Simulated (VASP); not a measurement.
Write the native input for VASP 6.6.1 that does the following.

* Task: single point
* Functional: PBE
* Potentials or basis: VASP PAW PBE potentials, release 64 (Ti_sv, Si, Pd)
* Cutoff: 500 eV
* k mesh: 5 × 5 × 2
* Occupations: gaussian, width 0.2 eV
* Spin: no spin polarisation
* Dipole correction: no
* Further INCAR settings: ALGO = Normal; EDIFF = 1e-06; NBANDS = 39

The structure of Ti3SiPd2 lies in POSCAR:

```
Ti3SiPd2
1.0
    4.4995951902      0.0000000000      0.0000000000
   -2.2497975951      3.8967637415      0.0000000000
    0.0000000000      0.0000000000      5.2832616869
Ti Si Pd
3 1 2
Direct
    0.0000000000      0.0000000000      0.5000000000
    0.3333333333      0.6666666667      0.0000000000
    0.3333333333      0.6666666667      0.5000000000
    0.0000000000      0.0000000000      0.0000000000
    0.6666666667      0.3333333333      0.2536379107
    0.6666666667      0.3333333333      0.7463620893
```

The cell was generated, and may not be a known phase.

These files were run (other wordings do the same):

INCAR

```
SYSTEM = Ti3SiPd2
PREC = Accurate ; ENCUT = 500
EDIFF = 1E-6 ; ISMEAR = 0
SIGMA = 0.2 ; LREAL = .False.
LASPH = .True. ; NELM = 120
ALGO = Normal ; ISIF = 2
LWAVE = .False. ; LCHARG = .False.
GGA = PE ; NBANDS = 39
GGA_COMPAT = .False.
```

KPOINTS

```
regular mesh
0
Gamma
  5 5 2
  0 0 0
```

Potentials or basis: VASP PAW PBE potentials, release 64 (Ti_sv, Si, Pd).

Launch:

```sh
$ cat potpaw_PBE.64/Ti_sv/POTCAR potpaw_PBE.64/Si/POTCAR potpaw_PBE.64/Pd/POTCAR > POTCAR
$ mpirun -np 1 vasp_std > vasp.out
```

It gave:

* Pressure: 0.2 GPa
* Largest force: 0.007 eV/Å
* Band gap on the k mesh: zero (bands 30 and 31 overlap by 0.68 eV)

Caveat: the k points lie up to 0.59 Å⁻¹ apart, too coarse for converged energies and pressures of a metal.

It took 110 s on 1 thread of Intel Xeon 8481C, with other jobs on the host, peak memory 0.23 GiB.
